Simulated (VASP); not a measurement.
Set up this calculation in VASP 6.6.1, as the native input.

```yaml
Task: single point
Functional: PBE
Potentials_or_basis: VASP PAW PBE potentials, release 64 (Cr_pv)
Cutoff: 520 eV
k_mesh: 20 × 20 × 20
Occupations: gaussian, width 0.1 eV
Spin: no spin polarisation
Dipole_correction: no
Further_INCAR_settings: ALGO = Normal; EDIFF = 1e-06; NBANDS = 12
```

The structure of Cr lies in POSCAR:

```
Cr
1.0
    0.0000000000      1.7925486162      1.7925486162
    1.7925486162      0.0000000000      1.7925486162
    1.7925486162      1.7925486162      0.0000000000
Cr
1
Direct
    0.0000000000      0.0000000000      0.0000000000
```

This cell differs from its parent crystal: volume scaled by 0.97.

The input as run:

INCAR

```
SYSTEM = Cr
  PREC = Accurate
  ENCUT = 520
  EDIFF = 1E-6
  ISMEAR = 0
  SIGMA = 0.1
  LREAL = .FALSE.
  LASPH = .TRUE.
  NELM = 60
  ALGO = Normal
  ISIF = 2
  LWAVE = .FALSE.
  LCHARG = .FALSE.
  GGA = PE
  NBANDS = 12
```

KPOINTS

```
regular mesh
0
G
  20 20 20
  0 0 0
```

Potentials or basis: VASP PAW PBE potentials, release 64 (Cr_pv).

Command:

```sh
$ cat potpaw_PBE.64/Cr_pv/POTCAR > POTCAR
$ mpirun -np 1 vasp_std > vasp.out
```

It gave:

```yaml
Pressure: 6.9 GPa
Band_gap_on_the_k_mesh: zero (band 6 reaches 13.37 eV, above the bottom of band 7 at 10.31 eV)
```

Caveat: the run has no spin polarisation.

Wall time 34 s on 1 thread of Intel Xeon 8259CL (shared host), peak memory 0.15 GiB.
